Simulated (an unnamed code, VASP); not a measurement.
## Li2Cd: VASP beside the unnamed code

```xyz
6
Lattice="0.0000 3.7783 3.7783 3.7783 0.0000 3.7783 3.7783 3.7783 0.0000" Properties=species:S:1:pos:R:3 pbc="T T T"
Li    4.7229    4.7229    4.7229
Li    4.7229    2.8337    2.8337
Li    2.8337    2.8337    4.7229
Li    2.8337    4.7229    2.8337
Cd    0.0000    0.0000    0.0000
Cd    1.8891    1.8891    1.8891
```

Change from the starting cell: species swapped into the PrMg2 type (Fd-3m, No. 227).

Alike in both runs: task relaxation of cell and atoms; functional PBE; k mesh 10 × 10 × 10; occupations gaussian, width 0.1 eV; no spin polarisation.

|  | VASP | unnamed code |
| --- | --- | --- |
| version | VASP 6.6.1 | unnamed code |
| potentials or method | VASP PAW PBE potentials, release 64 (Li_sv, Cd) | scalar-relativistic, plane waves, PAW |
| plane-wave cutoff (eV) | 600 | 420 |
| valence electrons in the cell | 36 | 52 |

```csv
,VASP,unnamed code,unnamed code less VASP
"gap on the k mesh at the Fermi level, each at its own relaxed structure (eV)",none,none,-
relaxed volume (Å³/atom),17.91,17.98,+0.067
relaxed length of the cell vector where the two differ most in proportion (Å),5.337,5.343,+0.0066
```

A gap of «none» marks a metal or a gap that the smearing closes. VASP's potentials hold 36 valence electrons a cell and the unnamed code's 52, so a difference there can come from the potentials and not from the codes.

Noted on VASP's run: the cutoff is under 1.25 times that of the potentials, so the pressure is a little rough.

Run times:

|  | VASP | unnamed code |
| --- | --- | --- |
| wall time | not given | 15 s |
| run on | 1 core | 1 thread |
| processor | Intel Xeon Platinum 8259CL (Skylake/Cascade Lake) | Arm Neoverse V2 |
| launch command | `mpirun -np 1 vasp_std > vasp.out` | `dft run input.yaml --threads 1 --pin off --max-ram 2048MiB --backend cpu --events-out ev --progress --plain --runs-dir out` |

Each time is that of a single run on a host shared with other jobs, which can slow it. The unnamed code's time covers its whole relaxation, of 2 steps. The unnamed code was a development build. These times show the scale of the cost.
